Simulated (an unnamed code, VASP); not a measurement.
## Two plane-wave programs on K6SbP

INCAR

```
SYSTEM = K6SbP
PREC = Accurate ; ENCUT = 520
EDIFF = 1E-6 ; ISMEAR = 0
SIGMA = 0.1 ; LREAL = .False.
LASPH = .True. ; NELM = 60
ALGO = Normal ; ISIF = 2
LWAVE = .False. ; LCHARG = .False.
GGA = PE ; NBANDS = 42
```

File KPOINTS:

```
Automatic mesh
0
Gamma
  4 4 4
  0 0 0
```

File POSCAR:

```
K6SbP
1.0
    0.0000000000      5.4683746600      5.4683746600
    5.4683746600      0.0000000000      5.4683746600
    5.4683746600      5.4683746600      0.0000000000
K Sb P
6 1 1
Direct
    0.7500000000      0.2500000000      0.2500000000
    0.2500000000      0.7500000000      0.2500000000
    0.2500000000      0.7500000000      0.7500000000
    0.7500000000      0.2500000000      0.7500000000
    0.2500000000      0.2500000000      0.7500000000
    0.7500000000      0.7500000000      0.2500000000
    0.5000000000      0.5000000000      0.5000000000
    0.0000000000      0.0000000000      0.0000000000
```

Input for the unnamed code:

```yaml
crystal:
  lattice:
    - [0.0, 5.46837466, 5.46837466]
    - [5.46837466, 0.0, 5.46837466]
    - [5.46837466, 5.46837466, 0.0]
  atoms:
    - { symbol: K, position: [0.75, 0.25, 0.25] }
    - { symbol: K, position: [0.25, 0.75, 0.25] }
    - { symbol: K, position: [0.25, 0.75, 0.75] }
    - { symbol: K, position: [0.75, 0.25, 0.75] }
    - { symbol: K, position: [0.25, 0.25, 0.75] }
    - { symbol: K, position: [0.75, 0.75, 0.25] }
    - { symbol: Sb, position: [0.5, 0.5, 0.5] }
    - { symbol: P, position: [0.0, 0.0, 0.0] }
basis:
  ecutwfc: 420
kpoints:
  mp_grid: { grid: [4, 4, 4] }
hamiltonian:
  xc: pbe
scf:
  occupations: { method: gaussian, width: 0.1 }
  lower_state_search: "off"
output:
  forces: true
  stress: true
  eigenvalues: true
```

Change from the starting cell: species swapped into the CaPbF6 type (Fm-3m, No. 225).

Alike in both runs: task single point; functional PBE; k mesh 4 × 4 × 4; occupations gaussian, width 0.1 eV; no spin polarisation.

|  | VASP | unnamed code |
| --- | --- | --- |
| version | VASP 6.6.1 | unnamed code |
| potentials or method | VASP PAW PBE potentials, release 64 (K_sv, Sb, P) | scalar-relativistic, plane waves, PAW |
| plane-wave cutoff (eV) | 520 | 420 |
| valence electrons in the cell | 64 | 74 |

|  | VASP | unnamed code | unnamed code less VASP |
| --- | --- | --- | --- |
| gap on the k mesh at the Fermi level (eV) | none | none | - |
| pressure (GPa) | 13.5 | 13.5 | -0.07 |

A gap of «none» marks a metal or a gap that the smearing closes. VASP's potentials hold 64 valence electrons a cell and the unnamed code's 74, so a difference there can come from the potentials and not from the codes.

Spin-orbit coupling is off throughout.

How long it took:

|  | unnamed code | VASP |
| --- | --- | --- |
| wall time | 6.6 s | not given |
| run on | 1 thread | 1 core |
| processor | Arm Neoverse V2 | AMD EPYC 9R45 (Zen 5) |
| launch command | `dft run input.yaml --threads 1 --pin off --max-ram 2048MiB --backend cpu --events-out ev --progress --plain --runs-dir out` | `mpirun -np 1 vasp_std > vasp.out` |

Each run was timed once on a host shared with other jobs, which can slow it. A run may also have computed things that aren't shown. The unnamed code was a development build.
